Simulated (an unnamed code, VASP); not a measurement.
K3SiF6 in VASP and in the unnamed code

```
K Si F
1.0
     0.00000    4.33823    4.33823
     4.33823    0.00000    4.33823
     4.33823    4.33823    0.00000
K Si F
3 1 6
Direct
  0.25000 0.25000 0.25000
  0.75000 0.75000 0.75000
  0.00000 0.00000 0.00000
  0.50000 0.50000 0.50000
  0.70980 0.29020 0.29020
  0.29020 0.70980 0.29020
  0.29020 0.70980 0.70980
  0.70980 0.29020 0.70980
  0.29020 0.29020 0.70980
  0.70980 0.70980 0.29020
```

Alike in both runs: task single point; functional r2SCAN; k mesh 4 × 4 × 4; occupations gaussian, width 0.0222 eV; no spin polarisation.

|  | VASP | unnamed code |
| --- | --- | --- |
| version | VASP 6.6.1 | unnamed code |
| potentials or method | VASP PAW PBE potentials, release 64 (K_sv, Si, F) | PAW plane waves |
| plane-wave cutoff (eV) | 520 | 500 |
| valence electrons in the cell | 73 | 73 |

```csv
,VASP,unnamed code,unnamed code less VASP
gap on the k mesh at the Fermi level (eV),none,none,-
pressure (GPa),-0.9,-1.1,-0.19
rms of the force components (eV/Å),0.433,0.490,+0.0568
```

VASP's potentials were made for PBE, not for r2SCAN. Atom by atom the forces differ by 0.057 eV/Å (rms over components). A gap of «none» marks a metal or a gap that the smearing closes. With one functional, cell and mesh, what is left measures potentials, basis and numerics.

Cost of the runs:

|  | VASP | unnamed code |
| --- | --- | --- |
| wall time | not given | 11 s |
| run on | 1 core | 1 thread |
| processor | Intel Xeon 6975P-C (Granite Rapids) | Intel Xeon 6975P-C (Granite Rapids) |
| launch command | `mpirun -np 1 vasp_std > vasp.out` | `dft run input.yaml --threads 1 --pin off --max-ram 2560MiB --backend cpu --events-out ev --progress --plain --runs-dir out` |

Each run was timed once on a shared host, so it is rough. A run may also have computed things that aren't shown. The unnamed code was a development build. These times show the scale of the cost.
